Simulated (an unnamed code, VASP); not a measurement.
**Te2Pt: VASP beside the unnamed code**

The input POSCAR:

```
Te2Pt
1.0
    4.0442192323      0.0000000000      0.0000000000
   -2.0221096162      3.5023965937      0.0000000000
    0.0000000000      0.0000000000     28.0000000000
Te Pt
2 1
Direct
    0.3333333333      0.6666666667      0.2733315891
    0.6666666667      0.3333333333      0.3710796922
    0.0000000000      0.0000000000      0.3223740307
```

The input INCAR.step1:

```
PREC = Accurate
ENCUT = 400
EDIFF = 1E-5
ISMEAR = 0
SIGMA = 0.04
LREAL = F
LASPH = T
NELM = 120
ALGO = Normal
ISIF = 2
LWAVE = T
LDIPOL = T
IDIPOL = 3
DIPOL = 0.5 0.5 0.322
GGA = PE
NBANDS = 18
GGA_COMPAT = F
NELMDL = -8
```

INCAR.step2

```
PREC = Accurate
ENCUT = 400
EDIFF = 1E-6
ISMEAR = 0
SIGMA = 0.04
LREAL = F
LASPH = T
NELM = 120
ALGO = Normal
ISIF = 2
LWAVE = F
LCHARG = T
LDIPOL = T
IDIPOL = 3
DIPOL = 0.5 0.5 0.322
GGA = PE
LHFCALC = T
HFSCREEN = 0.2079
PRECFOCK = Normal
LELF = T
LVHAR = T
LVACPOTAV = T
ISTART = 1
NBANDS = 18
GGA_COMPAT = F
```

The input KPOINTS:

```
regular mesh
0
Gamma
  6 6 1
```

Input for the unnamed code:

```yaml
crystal:
  lattice:
    - [4.0442192323, 0.0, 0.0]
    - [-2.0221096162, 3.5023965937, 0.0]
    - [0.0, 0.0, 28.0]
  atoms:
    - { symbol: Te, position: [0.3333333333, 0.6666666667, 0.2733315891] }
    - { symbol: Pt, position: [0.0, 0.0, 0.3223740307] }
    - { symbol: Te, position: [0.6666666667, 0.3333333333, 0.3710796922] }
basis:
  ecutwfc: 420
kpoints:
  mp_grid: { grid: [6, 6, 1] }
hamiltonian:
  xc: hse06
  pseudopotentials: { kind: paw, paw: { folder: soft_1 } }
scf:
  occupations: { method: gaussian, width: 0.04 }
  n_extra_bands: 7
  max_iter: 160
output:
  eigenvalues: true
  write_density: true
  write_potential: true
  elf: true
  volumetric_format: npy
efield:
  axis: 3
  dipole_correction: true
```

Alike in both runs: task single point; functional HSE06; k mesh 6 × 6 × 1; occupations gaussian, width 0.04 eV; no spin polarisation.

|  | VASP | unnamed code |
| --- | --- | --- |
| version | VASP 6.6.1 | unnamed code |
| potentials or method | VASP PAW PBE potentials, release 64 (Te, Pt) | scalar-relativistic, plane waves, PAW |
| plane-wave cutoff (eV) | 400 | 420 |
| valence electrons in the cell | 22 | 50 |

|  | VASP | unnamed code | unnamed code less VASP |
| --- | --- | --- | --- |
| gap on the k mesh at the Fermi level (eV) | 1.41 | 1.44 | +0.029 |
| least direct gap on the mesh (eV) | 1.55 | 1.58 | +0.027 |

VASP's potentials hold 22 valence electrons a cell and the unnamed code's 50, so a difference there can come from the potentials and not from the codes. The unnamed code's warnings: xc potential rough in thin density.

Neither program's run includes spin-orbit coupling.

Time and hardware:

- unnamed code: 127 s of wall time on 2 threads of an Arm Neoverse V2, started by `dft run input.yaml --threads 2 --pin off --max-ram 5120MiB --backend cpu --events-out ev --progress --plain --runs-dir out`.

Each run was timed once on a host shared with other jobs, which can slow it. A time includes anything else that the run computed. The unnamed code was a development build.
